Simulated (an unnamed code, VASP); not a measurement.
## Two plane-wave programs on TaN

```
Ta N
1.0
     2.93800    0.00000    0.00000
    -1.46900    2.54438    0.00000
     0.00000    0.00000    2.88300
Ta N
1 1
Direct
  0.33333 0.66667 0.50000
  0.00000 0.00000 0.09105
```

Change from the starting cell: all N atoms moved +0.263 Å, as atom 2 along Cartesian [0 0 1].

Alike in both runs: task single point; functional PBEsol; k mesh 18 × 18 × 16; occupations gaussian, width 0.15 eV; no spin polarisation.

|  | VASP | unnamed code |
| --- | --- | --- |
| version | VASP 6.6.1 | unnamed code |
| potentials or method | VASP PAW PBE potentials, release 64 (Ta_sv_GW, N) | scalar-relativistic, plane waves, PAW |
| plane-wave cutoff (eV) | 700 | 420 |
| valence electrons in the cell | 18 | 18 |

VASP gave:

```
gap on the k mesh at the Fermi level (eV)                     : none
pressure (GPa)                                                : 9.6
traceless stress, the component that is largest in VASP (GPa) : 0.63
rms of the force components (eV/Å)                            : 2.359
```

Q: What did the unnamed code give for the same quantities?

A: gap on the k mesh at the Fermi level (eV): none; pressure (GPa): 9.5; traceless stress, the component that is largest in VASP (GPa): 0.62; rms of the force components (eV/Å): 2.345.

VASP's potentials were made for PBE, not for PBEsol. Atom by atom the forces differ by 0.014 eV/Å (rms over components). A gap of «none» marks a metal or a gap that the smearing closes. With one functional, cell and mesh, what is left measures potentials, basis and numerics.

Neither program's run includes spin-orbit coupling.

Cost of the runs:

- unnamed code: 9.7 s of wall time on 1 thread of an Arm Neoverse V2, started by `dft run input.yaml --threads 1 --pin off --max-ram 2560MiB --backend cpu --events-out ev --progress --plain --runs-dir out`.

Each run was timed once on a host shared with other jobs, which can slow it. A run may also have computed things that aren't shown. The unnamed code was a development build.
